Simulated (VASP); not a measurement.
# Ga2SiS: single point with PBE

Crystal: Ga2SiS.

```
Ga Si S
1.0
     4.16607    0.00000    0.00000
    -2.08304    3.60792    0.00000
     0.00000    0.00000    5.82844
Ga Si S
2 1 1
Cartesian
  0.0000 0.0000 2.9142
  0.0000 0.0000 0.0000
  2.0830 1.2026 0.0000
  0.0000 2.4053 2.9142
```

The cell was generated, and may not be a known phase.

| Quantity | Value |
| --- | --- |
| Program | VASP 6.6.1 |
| Task | single point |
| Functional | PBE |
| Potentials or basis | VASP PAW PBE potentials, release 64 (Ga_d, Si, S) |
| Cutoff | 500 eV |
| k mesh | 4 × 4 × 4 |
| Occupations | gaussian, width 0.15 eV |
| Spin | no spin polarisation |

```
Pressure               : -0.1 GPa
Band gap on the k mesh : zero (bands 18 and 19 overlap by 0.65 eV)
```

Stress tensor (GPa, compression positive):
```
-0.12  0.00  0.00
 0.00 -0.12  0.00
 0.00  0.00 -0.05
```

Levels at points of the mesh, in eV from the Fermi level:
| k point | band 15 | band 16 | band 17 | band 18 | band 19 | band 20 | band 21 | band 22 |
| --- | --- | --- | --- | --- | --- | --- | --- | --- |
| (0.00, 0.00, 0.00) | -3.16 | -2.41 | -0.12 | -0.12 | 0.49 | 1.29 | 3.71 | 3.71 |
| (0.50, 0.00, 0.00) | -4.15 | -2.78 | -1.43 | -1.07 | -0.03 | 1.54 | 2.31 | 5.48 |
| (0.00, 0.00, 0.50) | -3.13 | -2.62 | 0.03 | 0.03 | 0.27 | 0.94 | 3.09 | 3.09 |
| (0.50, 0.00, 0.50) | -4.04 | -2.03 | -1.38 | -0.96 | 0.74 | 1.70 | 3.56 | 3.88 |

Wall time 22 s on 1 thread of Intel(R) Xeon(R) Processor (Emerald Rapids), with other jobs on the host, peak memory 0.2 GiB.

Caveat: the k points lie up to 0.44 Å⁻¹ apart, too coarse for converged energies and pressures of a metal.
